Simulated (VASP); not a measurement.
# InAs (R3m) in VASP: notebook

InAs is run at these levels: r2SCAN; tasks: single point.

Everything below comes from runs of VASP 6.6.1. Logs are shortened: lines on timing, memory, paths and dates and some standing lists are left out, and cuts for length are marked.

### 1 The cell of the first run

The structure is trigonal, space group R3m (No. 160). Conventional cell: a = 4.493 Å, b = 4.493 Å, c = 10.344 Å, α = 90.00°, β = 90.00°, γ = 120.00°. In (site symmetry 3m) has 4 As at 2.65 to 2.71 Å within 3.5 Å. As (site symmetry 3m) has 4 In at 2.65 to 2.71 Å within 3.5 Å.

### 2 Single point, r2SCAN (epitaxial 111 strain +4.0%)

The input, POSCAR:

```
InAs
1.0
   -0.1270762060      3.0496978860      3.0496978860
    3.0496978860     -0.1270762060      3.0496978860
    3.0496978860      3.0496978860     -0.1270762060
In As
1 1
Direct
   -0.0032248603     -0.0032248603     -0.0032248603
    0.2532248603      0.2532248603      0.2532248603
```

The input, INCAR.step1:

```
PREC = Accurate ; ENCUT = 520
ISMEAR = -1 ; SIGMA = 0.02
LREAL = False ; LASPH = True
NELM = 80 ; NBANDS = 16
GGA = PE ; ALGO = Normal
EDIFF = 1E-4 ; LWAVE = True
LCHARG = False
```

The input, INCAR.step2:

```
PREC = Accurate ; ENCUT = 520
EDIFF = 1E-6 ; ISMEAR = -1
SIGMA = 0.02 ; LREAL = False
LASPH = True ; NELM = 80
ALGO = Normal ; ISIF = 2
LWAVE = False ; LCHARG = True
METAGGA = R2SCAN ; LMIXTAU = True
LELF = True ; LVHAR = True
NBANDS = 16 ; ISTART = 1
```

The input, KPOINTS:

```
Automatic mesh
0
Gamma
  8 8 8
```

Potentials or basis: VASP PAW PBE potentials, release 64 (In_d, As).

Launch:

```console
$ cat potpaw_PBE.64/In_d/POTCAR potpaw_PBE.64/As/POTCAR > POTCAR
$ cp INCAR.step1 INCAR
$ mpirun -np 1 vasp_std > vasp.out
$ cp INCAR.step2 INCAR
$ mpirun -np 1 vasp_std > vasp.out
```

OUTCAR:

```text
PREC = Accurate
   ENCUT = 520
   EDIFF = 1E-6
   ISMEAR = -1
   LREAL = False
   LASPH = True
   NELM = 80
   ISIF = 2
   METAGGA = R2SCAN
   ISTART = 1

 ion  position               nearest neighbor table
   1  0.997  0.997  0.997-   2 2.65   2 2.71   2 2.71   2 2.71
   2  0.253  0.253  0.253-   1 2.65   1 2.71   1 2.71   1 2.71

  LATTYP: Found a trigonal (rhomboedric) cell.
 ALAT       =     4.3147957952
 COS(alpha) =     0.4579339964

  Lattice vectors:

 A1 = (  -0.1270762060,   3.0496978860,   3.0496978860)
 A2 = (   3.0496978860,  -0.1270762060,   3.0496978860)
 A3 = (   3.0496978860,   3.0496978860,  -0.1270762060)

Analysis of symmetry for initial positions (statically):
=====================================================================
 Subroutine PRICEL returns:
 Original cell was already a primitive cell.

 Routine SETGRP: Setting up the symmetry group for a
 trigonal (rhombohedral) supercell.

 Subroutine GETGRP returns: Found  6 space group operations
 (whereof  6 operations were pure point group operations)
 out of a pool of 12 trial point group operations.

The static configuration has the point symmetry C_3v.

Analysis of symmetry for dynamics (positions and initial velocities):
=====================================================================
 Subroutine PRICEL returns:
 Original cell was already a primitive cell.

 Routine SETGRP: Setting up the symmetry group for a
 trigonal (rhombohedral) supercell.

 Subroutine GETGRP returns: Found  6 space group operations
 (whereof  6 operations were pure point group operations)
 out of a pool of 12 trial point group operations.

The dynamic configuration has the point symmetry C_3v.

 Subroutine INISYM returns: Found  6 space group operations
 (whereof  6 operations are pure point group operations),
 and found     1 'primitive' translations

----------------------------------------------------------------------------------------

                                     Primitive cell

  volume of cell :      60.2720

  direct lattice vectors                    reciprocal lattice vectors
    -0.127076206  3.049697886  3.049697886    -0.154043448  0.160741290  0.160741290
     3.049697886 -0.127076206  3.049697886     0.160741290 -0.154043448  0.160741290
     3.049697886  3.049697886 -0.127076206     0.160741290  0.160741290 -0.154043448

  length of vectors
     4.314795795  4.314795795  4.314795795     0.274599542  0.274599542  0.274599542

  position of ions in fractional coordinates (direct lattice)
     0.996775140  0.996775140  0.996775140
     0.253224860  0.253224860  0.253224860

  ion indices of the primitive-cell ions
   primitive index   ion index
                 1           1
                 2           2

----------------------------------------------------------------------------------------

 KPOINTS: Automatic mesh

Automatic generation of k-mesh.
 Grid dimensions read from file:
 generate k-points for:    8    8    8

 Generating k-lattice:

  Cartesian coordinates                     Fractional coordinates (reciprocal lattice)
    -0.019255431  0.020092661  0.020092661     0.125000000 -0.000000000 -0.000000000
     0.020092661 -0.019255431  0.020092661    -0.000000000  0.125000000 -0.000000000
     0.020092661  0.020092661 -0.019255431    -0.000000000 -0.000000000  0.125000000

  Length of vectors
     0.034324943  0.034324943  0.034324943

  Shift w.r.t. Gamma in fractional coordinates (k-lattice)
     0.000000000  0.000000000  0.000000000

 Subroutine IBZKPT returns following result:
 ===========================================

 Found     65 irreducible k-points:

 Following reciprocal coordinates:
            Coordinates               Weight
  0.000000  0.000000  0.000000      1.000000
  0.125000  0.000000 -0.000000      6.000000
  0.250000  0.000000 -0.000000      6.000000
  0.375000  0.000000 -0.000000      6.000000
  0.500000  0.000000 -0.000000      3.000000
  0.125000  0.125000 -0.000000      6.000000
[... 16 lines left out ...]
  0.250000  0.125000  0.125000      6.000000
  0.375000  0.125000  0.125000      6.000000
 [... further k-points ...]
   k-points           NKPTS =     65   k-points in BZ     NKDIM =     65   number of bands    NBANDS=     16
   number of dos      NEDOS =    301   number of ions     NIONS =      2
   total plane-waves  NPLWV =  32768
   dimension x,y,z NGX =    32 NGY =   32 NGZ =   32
   dimension x,y,z NGXF=    64 NGYF=   64 NGZF=   64
   ions per type =               1   1
   NGX,Y,Z   is equivalent  to a cutoff of  12.33, 12.33, 12.33 a.u.
   NGXF,Y,Z  is equivalent  to a cutoff of  24.66, 24.66, 24.66 a.u.
 SYSTEM =  unknown system
   PREC   = accura    normal or accurate (medium, high low for compatibility)
   ISTART =      1    job   : 0-new  1-cont  2-samecut
   ICHARG =      0    charge: 1-file 2-atom 10-const
   ISPIN  =      1    spin polarized calculation?
   LNONCOLLINEAR =      F non collinear calculations
   LSORBIT =      F    spin-orbit coupling
   LASPH  =      T    aspherical Exc in radial PAW
   ENCUT  =  520.0 eV  38.22 Ry    6.18 a.u.   8.02  8.02  8.02*2*pi/ulx,y,z
   NELM   =     80;   NELMIN=  2; NELMDL=  0     # of ELM steps
   EDIFF  = 0.1E-05   stopping-criterion for ELM
   LREAL  =      F    real-space projection
   EDIFFG = 0.1E-04   stopping-criterion for IOM
   NSW    =      0    number of steps for IOM
   IBRION =     -1    ionic relax: 0-MD 1-quasi-New 2-CG
   NFREE  =      0    steps in history (QN), initial steepest desc. (CG)
   ISIF   =      2    stress and relaxation
   ISYM   =      2    0-nonsym 1-usesym 2-fastsym
   POTIM  = 0.5000    time-step for ionic-motion
   TEBEG  =    0.0;   TEEND  =   0.0 temperature during run
   PSTRESS=    0.0 pullay stress
   NELECT =      18.0000    total number of electrons
   NUPDOWN=      -1.0000    fix difference up-down
   EMIN   =  10.00;   EMAX   =-10.00  energy-range for DOS
   EFERMI =   0.00;   METHOD = LEGACY
   ISMEAR =    -1;   SIGMA  =   0.02  broadening in eV -4-tet -1-fermi 0-gaus
   EFERMI_NEDOS =   21; number of points for ismear=-14 and -15
   IALGO  =     38    algorithm
   IMIX   =      4    mixing-type and parameters
     AMIX     =   0.40;   BMIX     =  1.00
     AMIX_MAG =   1.60;   BMIX_MAG =  1.00
  volume/ion in A,a.u.               =      30.14       203.37
  Fermi-wavevector in a.u.,A,eV,Ry     =   1.094277  2.067883 16.292177  1.197441
  Thomas-Fermi vector in A             =   2.230578
   LORBIT       =      0    0 simple, 1 ext, 2 COOP (PROOUT), +10 PAW based schemes
   METAGGA = R2SCAN    functional components
   LHFCALC =     F    Hartree Fock is set to
   AEXX    =    0.0000 exact exchange contribution
   IVDW    =     0    specifies the selected vdW correction
   LEPSILON=     F    determine dielectric tensor
   LRPA    =     F    only Hartree local field effects (RPA)
 non-spin polarized calculation
  energy-cutoff  :      520.00
  volume of cell :       60.27
 maximum number of plane-waves:      1641
   NGX = 17   NGY = 17   NGZ = 17

 number of electron      17.9999997 magnetization

 Free energy of the ion-electron system (eV)
  ---------------------------------------------------
  ext. energy  EPLUGINS =         0.00000000
  ---------------------------------------------------
  free energy    TOTEN  =       -37.99664924 eV

  energy without entropy =      -37.99664281  energy(sigma->0) =      -37.99664603

 E-fermi :   3.5840     XC(G=0):  -9.2665

 val. band max:        3.4451981073   @ k =   0.1250   0.0000  -0.0000
 cond. band min:       3.6867457139   @ k =   0.0000   0.0000   0.0000
 fundamental gap:      0.2415476066
 Fermi energy:         3.5839776340

 k-point     1 :       0.0000    0.0000    0.0000
  band No.  band energies     occupation
      1     -11.2768      2.00000
      2     -11.2693      2.00000
      3     -11.2693      2.00000
      4     -11.1605      2.00000
      5     -11.1605      2.00000
      6      -8.3180      2.00000
[... 8 lines left out ...]
     15      13.4107      0.00000
     16      13.4107      0.00000

 k-point     2 :       0.1250    0.0000   -0.0000
  band No.  band energies     occupation
      1     -11.2859      2.00000
      2     -11.2694      2.00000
      3     -11.2651      2.00000
      4     -11.1610      2.00000
      5     -11.1601      2.00000
      6      -8.1784      2.00000
[... 8 lines left out ...]
     15      12.5298      0.00000
     16      12.8465      0.00000

 k-point     3 :       0.2500    0.0000   -0.0000
  band No.  band energies     occupation
      1     -11.3171      2.00000
      2     -11.2601      2.00000
      3     -11.2557      2.00000
      4     -11.1613      2.00000
      5     -11.1579      2.00000
      6      -7.7995      2.00000
[... 8 lines left out ...]
     15      12.2301      0.00000
     16      12.7624      0.00000

 k-point     4 :       0.3750    0.0000   -0.0000
  band No.  band energies     occupation
      1     -11.3469      2.00000
      2     -11.2519      2.00000
      3     -11.2476      2.00000
      4     -11.1603      2.00000
      5     -11.1538      2.00000
      6      -7.3295      2.00000
[... 8 lines left out ...]
     15      12.8180      0.00000
     16      13.7560      0.00000
[... 324 lines left out ...]
 k-point    22 :       0.1250    0.1250    0.1250
  band No.  band energies     occupation
      1     -11.2954      2.00000
      2     -11.2636      2.00000
      3     -11.2636      2.00000
      4     -11.1607      2.00000
      5     -11.1607      2.00000
      6      -8.1561      2.00000
[... 8 lines left out ...]
     15      12.4681      0.00000
     16      12.4681      0.00000

 k-point    23 :       0.2500    0.1250    0.1250
  band No.  band energies     occupation
      1     -11.3168      2.00000
      2     -11.2588      2.00000
      3     -11.2546      2.00000
      4     -11.1639      2.00000
      5     -11.1573      2.00000
      6      -7.9229      2.00000
[... 8 lines left out ...]
     15      12.4199      0.00000
     16      13.2422      0.00000

 k-point    24 :       0.3750    0.1250    0.1250
  band No.  band energies     occupation
      1     -11.3448      2.00000
      2     -11.2487      2.00000
      3     -11.2473      2.00000
      4     -11.1648      2.00000
      5     -11.1541      2.00000
      6      -7.4984      2.00000
[... 8 lines left out ...]
     15      13.1800      0.00000
     16      14.0403      0.00000

 [... further k-points ...]
[... 5 lines left out ...]
  --------------------------------------------------------------------------------------
  -------------------------------------------------------------------------------------
  Total       -1.0491786     -1.0491786     -1.0491786      0.5242228      0.5242228      0.5242228
  in kB      -27.8897301    -27.8897301    -27.8897301     13.9351214     13.9351214     13.9351214
  external PRESSURE =     -27.8897301 kB  Pullay stress =       0.0000000 kB

 VOLUME and BASIS-vectors are now :
 -----------------------------------------------------------------------------
  energy-cutoff  :      520.00
  volume of cell :       60.27
      direct lattice vectors                 reciprocal lattice vectors
    -0.127076206  3.049697886  3.049697886    -0.154043448  0.160741290  0.160741290
     3.049697886 -0.127076206  3.049697886     0.160741290 -0.154043448  0.160741290
     3.049697886  3.049697886 -0.127076206     0.160741290  0.160741290 -0.154043448

 POSITION                                       TOTAL-FORCE (eV/Angst)
 -----------------------------------------------------------------------------------
      5.95306      5.95306      5.95306         0.005167      0.005167      0.005167
      1.51234      1.51234      1.51234        -0.005167     -0.005167     -0.005167
 -----------------------------------------------------------------------------------
    total drift:                               -0.000017     -0.000017     -0.000016

  FREE ENERGIE OF THE ION-ELECTRON SYSTEM (eV)
  ---------------------------------------------------
  free  energy   TOTEN  =       -37.9966492388 eV

  energy  without entropy=      -37.9966428120  energy(sigma->0) =      -37.99664603
```

It took 3.7 min on 1 thread of Intel Xeon 8259CL, shared host; peak memory 0.23 GiB.

What came out:

```
Free energy            : -37.9966 eV
Pressure               : -2.8 GPa
Largest force          : 0.009 eV/Å
Band gap on the k mesh : 0.24 eV (least direct gap 0.35 eV)
```

Forces in eV/Å, atoms in the order of the input:
```
In   0.005  0.005  0.005
As  -0.005 -0.005 -0.005
```

Stress tensor (GPa, compression positive):
```
-2.79  1.39  1.39
 1.39 -2.79  1.39
 1.39  1.39 -2.79
```

Caveat: the cell differs from its parent crystal (epitaxial 111 strain +4.0%); the PAW data sets were made with another functional, which shifts forces and pressure a little; spin-orbit coupling is left out, which moves the levels of the heavy elements. A k mesh can miss the band edges.

### 3 Single point, r2SCAN, non-collinear spin, zero start, spin-orbit coupling (epitaxial 111 strain -4.0%)

The input, POSCAR:

```
InAs
1.0
    0.1315495879      3.0639564421      3.0639564421
    3.0639564421      0.1315495879      3.0639564421
    3.0639564421      3.0639564421      0.1315495879
In As
1 1
Direct
    0.0037008945      0.0037008945      0.0037008945
    0.2462991055      0.2462991055      0.2462991055
```

The input, INCAR.step1:

```
SYSTEM = InAs
PREC = Accurate
ENCUT = 520
ISMEAR = -1
SIGMA = 0.02
LREAL = .FALSE.
LASPH = .TRUE.
NELM = 150
LNONCOLLINEAR = .TRUE.
MAGMOM = 0 0 0 0 0 0
LSORBIT = .TRUE.
GGA_COMPAT = .FALSE.
NBANDS = 30
GGA = PE
ALGO = Normal
EDIFF = 1E-4
LWAVE = .TRUE.
LCHARG = .FALSE.
```

The input, INCAR.step2:

```
SYSTEM = InAs
PREC = Accurate
ENCUT = 520
EDIFF = 1E-6
ISMEAR = -1
SIGMA = 0.02
LREAL = .FALSE.
LASPH = .TRUE.
NELM = 150
ALGO = Normal
ISIF = 2
LWAVE = .FALSE.
LCHARG = .FALSE.
LNONCOLLINEAR = .TRUE.
MAGMOM = 0 0 0 0 0 0
LORBIT = 11
LSORBIT = .TRUE.
GGA_COMPAT = .FALSE.
LORBMOM = .TRUE.
METAGGA = R2SCAN
LMIXTAU = .TRUE.
NBANDS = 30
ISTART = 1
```

The input, KPOINTS:

```
Automatic mesh
0
G
  8 8 8
  0 0 0
```

Potentials or basis: VASP PAW PBE potentials, release 64 (In_d, As).

Launch:

```console
$ cat potpaw_PBE.64/In_d/POTCAR potpaw_PBE.64/As/POTCAR > POTCAR
$ cp INCAR.step1 INCAR
$ mpirun -np 1 vasp_ncl > vasp.out
$ cp INCAR.step2 INCAR
$ mpirun -np 1 vasp_ncl > vasp.out
```

OUTCAR:

```text
SYSTEM = InAs
   PREC = Accurate
   ENCUT = 520
   EDIFF = 1E-6
   ISMEAR = -1
   LREAL = .FALSE.
   LASPH = .TRUE.
   NELM = 150
   ISIF = 2
   LNONCOLLINEAR = .TRUE.
   LORBIT = 11
   LSORBIT = .TRUE.
   METAGGA = R2SCAN
   ISTART = 1

 ion  position               nearest neighbor table
   1  0.004  0.004  0.004-   2 2.59   2 2.59   2 2.59   2 2.63
   2  0.246  0.246  0.246-   1 2.59   1 2.59   1 2.59   1 2.63

  LATTYP: Found a trigonal (rhomboedric) cell.
 ALAT       =     4.3350851724
 COS(alpha) =     0.5424345936

  Lattice vectors:

 A1 = (   0.1315495879,   3.0639564421,   3.0639564421)
 A2 = (   3.0639564421,   0.1315495879,   3.0639564421)
 A3 = (   3.0639564421,   3.0639564421,   0.1315495879)

Analysis of symmetry for initial positions (statically):
[... 1083 lines left out ...]
     0.0000000     0.0000000     0.0000000     0.0000000     0.0000000     0.0000000     0.0000000
     0.0000000     0.0000000     0.0000000     0.0000000     0.0000000     0.0000000     0.0000000
     0.0000000     0.0000000     0.0000000     0.0000000     0.0000000     0.0000000     0.0000000
     0.0000000     0.0000000     0.0000000     0.0000000     0.0000000     0.0000000     0.0000000
     0.0000000     0.0000000     0.0000000     0.0000000     0.0000000     0.0000000     0.0000000

 total charge

# of ion       s       p       d       tot
------------------------------------------
    1        0.836   0.788   9.896  11.519
    2        1.211   1.636   0.024   2.871
--------------------------------------------------
tot          2.047   2.424   9.920  14.391

 magnetization (x)

# of ion       s       p       d       tot
------------------------------------------
    1        0.000   0.000   0.000   0.000
    2        0.000   0.000   0.000   0.000
--------------------------------------------------
tot          0.000   0.000   0.000   0.000

 magnetization (y)

# of ion       s       p       d       tot
------------------------------------------
    1        0.000   0.000   0.000   0.000
    2        0.000  -0.000   0.000  -0.000
--------------------------------------------------
tot          0.000  -0.000   0.000  -0.000

 magnetization (z)

# of ion       s       p       d       tot
------------------------------------------
    1        0.000  -0.000  -0.000  -0.000
    2        0.000   0.000   0.000   0.000
--------------------------------------------------
tot          0.000  -0.000  -0.000   0.000
```

OSZICAR.step1:

```text
N       E                     dE             d eps       ncg     rms          rms(c)
DAV:   1     0.157990113195E+03    0.15799E+03   -0.79483E+03  7206   0.133E+03
DAV:   2     0.924134482567E+01   -0.14875E+03   -0.14203E+03  7260   0.359E+02
DAV:   3    -0.720655833399E+01   -0.16448E+02   -0.16167E+02  8856   0.126E+02
DAV:   4    -0.789617769292E+01   -0.68962E+00   -0.68797E+00  8558   0.263E+01
DAV:   5    -0.793038673488E+01   -0.34209E-01   -0.34204E-01 10868   0.552E+00    0.483E+00
DAV:   6    -0.766326615886E+01    0.26712E+00   -0.32390E-01 10404   0.116E+01    0.265E+00
DAV:   7    -0.763859518860E+01    0.24671E-01   -0.18762E-01 11232   0.367E+00    0.862E-01
DAV:   8    -0.763858032110E+01    0.14867E-04   -0.14457E-02 10558   0.155E+00    0.583E-01
DAV:   9    -0.763928743643E+01   -0.70712E-03   -0.20919E-03 10112   0.408E-01    0.173E-01
DAV:  10    -0.763954401904E+01   -0.25658E-03   -0.76929E-04 10156   0.564E-01    0.809E-02
DAV:  11    -0.763960670468E+01   -0.62686E-04   -0.13279E-04  7278   0.187E-01
   1 F= -.76396067E+01 E0= -.76395969E+01  d E =-.196199E-04  mag=     0.0000     0.0000    -0.0000
```

Run time: 27 min. Hardware: 1 thread of Intel Xeon Platinum 8259CL at 2.50GHz (Skylake/Cascade Lake), shared host; peak memory 0.56 GiB.

Results:

```
Free energy                                           : -38.0298 eV
Pressure                                              : 3.7 GPa
Net moment                                            : 0.00 μB per cell
Valence electrons inside the program's atomic spheres : In 11.52; As 2.87
```

Forces in eV/Å, atoms in the order of the input:
```
In   0.001  0.001  0.001
As  -0.001 -0.001 -0.001
```

Stress tensor (GPa, compression positive):
```
 3.68 -1.84 -1.84
-1.84  3.68 -1.84
-1.84 -1.84  3.68
```

Moments on the atoms (μB; x, y, z):
```
In  0.00 0.00 0.00
As  0.00 0.00 0.00
```

Caveat: the cell differs from its parent crystal (epitaxial 111 strain -4.0%); the cell stands under pressure; the PAW data sets were made with another functional, which shifts forces and pressure a little.
